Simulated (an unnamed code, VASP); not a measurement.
# BeCd2Te3: VASP beside the unnamed code

Contents of INCAR:

```
ALGO = Normal
EDIFF = 1E-7
EDIFFG = -0.04
ENCUT = 600
GGA = PE
GGA_COMPAT = False
IBRION = 2
ISIF = 3
ISMEAR = 0
LASPH = True
LCHARG = False
LREAL = False
LWAVE = False
NELM = 120
NELMIN = 4
NSW = 90
PREC = Accurate
SIGMA = 0.1
```

Contents of KPOINTS:

```
k-points
0
Gamma
  4 4 2
```

The input POSCAR:

```
BeCd2Te3
1.0
    4.4871323700      0.0000000000      0.0000000000
    0.0000000000      4.4871323700      0.0000000000
    0.0000000000      0.0000000000      8.6375365900
Be Cd Te
1 2 3
Direct
    0.0000000000      0.0000000000      0.0000000000
    0.0000000000      0.0000000000      0.7732483200
    0.0000000000      0.0000000000      0.2267516800
    0.0000000000      0.5000000000      0.0000000000
    0.5000000000      0.0000000000      0.0000000000
    0.0000000000      0.0000000000      0.5000000000
```

Input for the unnamed code:

```yaml
crystal:
  lattice:
    - [4.48713237, 0.0, 0.0]
    - [0.0, 4.48713237, 0.0]
    - [0.0, 0.0, 8.63753659]
  atoms:
    - { symbol: Be, position: [0.0, 0.0, 0.0] }
    - { symbol: Cd, position: [0.0, 0.0, 0.77324832] }
    - { symbol: Cd, position: [0.0, 0.0, 0.22675168] }
    - { symbol: Te, position: [0.0, 0.5, 0.0] }
    - { symbol: Te, position: [0.5, 0.0, 0.0] }
    - { symbol: Te, position: [0.0, 0.0, 0.5] }
basis:
  ecutwfc: 420
kpoints:
  mp_grid: { grid: [4, 4, 2] }
hamiltonian:
  xc: pbe
scf:
  occupations: { method: gaussian, width: 0.1 }
  lower_state_search: "off"
output:
  forces: true
  stress: true
  eigenvalues: true
relax:
  adjacent_minimum: "off"
  f_tol: 0.04
  max_steps: 70
  cell: { stress_tol: 0.4 }
```

Alike in both runs: task relaxation of cell and atoms; functional PBE; k mesh 4 × 4 × 2; occupations gaussian, width 0.1 eV; no spin polarisation.

|  | VASP | unnamed code |
| --- | --- | --- |
| version | VASP 6.6.1 | unnamed code |
| potentials or method | VASP PAW PBE potentials, release 64 (Be, Cd, Te), cutoff 600 eV | scalar-relativistic, plane waves, PAW |
| valence electrons in the cell | 44 | 90 |

The unnamed code gave:

```
gap on the k mesh at the Fermi level, each at its own relaxed structure (eV) : none
relaxed volume (Å³/atom)                                                     : 43.20
relaxed cell length with the largest relative difference (Å)                 : 4.980
```

Problem. What did VASP give for the same quantities?

Solution. gap on the k mesh at the Fermi level, each at its own relaxed structure (eV): none; relaxed volume (Å³/atom): 43.13; relaxed cell length with the largest relative difference (Å): 4.976.

A gap of «none» marks a metal or a gap that the smearing closes. VASP's potentials hold 44 valence electrons a cell and the unnamed code's 90, so a difference there can come from the potentials and not from the codes.

The k mesh is coarse, so the values compare programs but aren't converged. Neither program's run includes spin-orbit coupling. Noted on VASP's run: the volume moved by over 15 %.

Cost of the runs:

- unnamed code: 188 s of wall time on 1 thread of an Intel Xeon at 2.5 GHz (Skylake/Cascade Lake), started by `dft run input.yaml --threads 1 --pin off --max-ram 2560MiB --backend cpu --events-out ev --progress --plain --runs-dir out`.

Each time is that of a single run on a shared host, so it is rough. The unnamed code's time covers its whole relaxation, of 10 steps. The unnamed code was a development build. These times show the scale of the cost.
